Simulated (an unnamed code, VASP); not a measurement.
**Ti14WN16: VASP beside the unnamed code**

```
W Ti N
1.0
    -4.24659    4.24659    4.24659
     4.24659   -4.24659    4.24659
     4.24659    4.24659   -4.24659
W Ti N
1 14 16
Direct
  0.23065 0.46980 0.23872
  0.98314 0.23586 0.74171
  0.99158 0.48849 0.49695
  0.00744 0.75934 0.25037
  0.23153 0.98907 0.75741
  0.23787 0.25195 0.48818
  0.23394 0.74825 0.98003
  0.49601 0.99765 0.50147
  0.49398 0.23589 0.25267
  0.49280 0.49245 0.99969
  0.50885 0.75931 0.75169
  0.73769 0.97860 0.24080
  0.76439 0.25198 0.01431
  0.74618 0.50711 0.76087
  0.76829 0.74836 0.51448
  0.99829 0.99729 0.49904
  0.98496 0.23406 0.24949
  0.00149 0.49867 0.00012
  0.98907 0.73495 0.74596
  0.25181 0.99615 0.25378
  0.24410 0.24489 0.00067
  0.24845 0.49641 0.75074
  0.24204 0.73964 0.49751
  0.49820 0.99733 0.99891
  0.49454 0.24237 0.74783
  0.49828 0.49859 0.49695
  0.49014 0.73952 0.24934
  0.74231 0.99613 0.74430
  0.74462 0.24288 0.49815
  0.74568 0.49639 0.24792
  0.73881 0.73846 0.99951
```

Alike in both runs: task single point; functional PBE; k mesh 2 × 2 × 2; occupations methfessel-paxton of order 1, width 0.1 eV; no spin polarisation.

|  | VASP | unnamed code |
| --- | --- | --- |
| version | VASP 6.6.1 | unnamed code |
| potentials or method | VASP PAW PBE potentials, release 64 (W_sv, Ti_sv, N), cutoff 520 eV | plane-wave PAW DFT |
| valence electrons in the cell | 262 | 262 |

```tsv
	VASP	unnamed code	unnamed code less VASP
rms of the force components (eV/Å)	0.312	0.307	-0.0054
```

Atom by atom the forces differ by 0.011 eV/Å (rms over components). The functional is the same, so the differences come from potentials, cutoffs and numerics.

The k mesh is coarse, so the values compare programs but aren't converged. Spin-orbit coupling is off throughout.

Cost of the runs:

- unnamed code: 3.8 s of wall time on 8 threads of an Intel Xeon Platinum 8488C (Sapphire Rapids), started by `dft run input.yaml --threads 8 --pin off --max-ram 18841MiB --backend cpu --events-out ev --progress --plain --runs-dir out`.

Each time is that of a single run on a host shared with other jobs, which can slow it. A time includes anything else that the run computed. The unnamed code was a development build.
